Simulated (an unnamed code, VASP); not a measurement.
## Two plane-wave programs on TiAl3

INCAR

```
SYSTEM = TiAl3
ALGO = Fast ; EDIFF = 1E-7
ENCUT = 520 ; GGA = PS
ISIF = 2 ; ISMEAR = 0
LASPH = .True. ; LCHARG = .True.
LELF = .True. ; LREAL = .False.
LVHAR = .True. ; LWAVE = .False.
NBANDS = 18 ; NELM = 60
PREC = Accurate ; SIGMA = 0.15
```

Contents of KPOINTS:

```
k-points
0
Gamma
  12 12 12
  0 0 0
```

Contents of POSCAR:

```
TiAl3
1.0
    3.9483448106      0.0000000000      0.0000000000
    0.0000000000      3.9483448106      0.0000000000
    0.0000000000      0.0000000000      3.9483448106
Ti Al
1 3
Direct
    0.0000000000      0.0000000000      0.0000000000
    0.5633176716      0.5000000000      0.0000000000
    0.5633176716      0.0000000000      0.5000000000
    0.0633176716      0.5000000000      0.5000000000
```

Input for the unnamed code:

```yaml
crystal:
  lattice:
    - [3.9483448106, 0.0, 0.0]
    - [0.0, 3.9483448106, 0.0]
    - [0.0, 0.0, 3.9483448106]
  atoms:
    - { symbol: Ti, position: [0.0, 0.0, 0.0] }
    - { symbol: Al, position: [0.5633176716, 0.5, 0.0] }
    - { symbol: Al, position: [0.5633176716, 0.0, 0.5] }
    - { symbol: Al, position: [0.0633176716, 0.5, 0.5] }
basis:
  ecutwfc: 420
kpoints:
  mp_grid: { grid: [12, 12, 12] }
hamiltonian:
  xc: pbesol
scf:
  occupations: { method: gaussian, width: 0.15 }
output:
  forces: true
  stress: true
  eigenvalues: true
```

Change from the starting cell: all Al atoms moved -0.250 Å, as atom 2 towards its neighbour atom 2 (Al) at 3.948 Å.

Alike in both runs: task single point; functional PBEsol; k mesh 12 × 12 × 12; occupations gaussian, width 0.15 eV; no spin polarisation.

|  | VASP | unnamed code |
| --- | --- | --- |
| version | VASP 6.6.1 | unnamed code |
| potentials or method | VASP PAW PBE potentials, release 64 (Ti_sv, Al) | scalar-relativistic, plane waves, PAW |
| plane-wave cutoff (eV) | 520 | 420 |
| valence electrons in the cell | 21 | 21 |

```csv
,VASP,unnamed code,unnamed code less VASP
gap on the k mesh at the Fermi level (eV),none,none,-
pressure (GPa),2.2,2.1,-0.10
"traceless stress, the component that is largest in VASP (GPa)",0.50,0.50,+0.006
rms of the force components (eV/Å),0.801,0.798,-0.0026
```

VASP's potentials were made for PBE, not for PBEsol. Atom by atom the forces differ by 0.003 eV/Å (rms over components). A gap of «none» marks a metal or a gap that the smearing closes. The functional is the same, so the differences come from potentials, cutoffs and numerics.

Time and hardware:

|  | unnamed code | VASP |
| --- | --- | --- |
| wall time | 7.7 s | not given |
| run on | 1 thread | 1 core |
| processor | Intel Xeon 6975P-C (Granite Rapids) | AMD EPYC 9R14 (Zen 4) |
| launch command | `dft run input.yaml --threads 1 --pin off --max-ram 2560MiB --backend cpu --events-out ev --progress --plain --runs-dir out` | `mpirun -np 1 vasp_std > vasp.out` |

Each run was timed once on a host shared with other jobs, which can slow it. A run may also have computed things that aren't shown. The unnamed code was a development build.
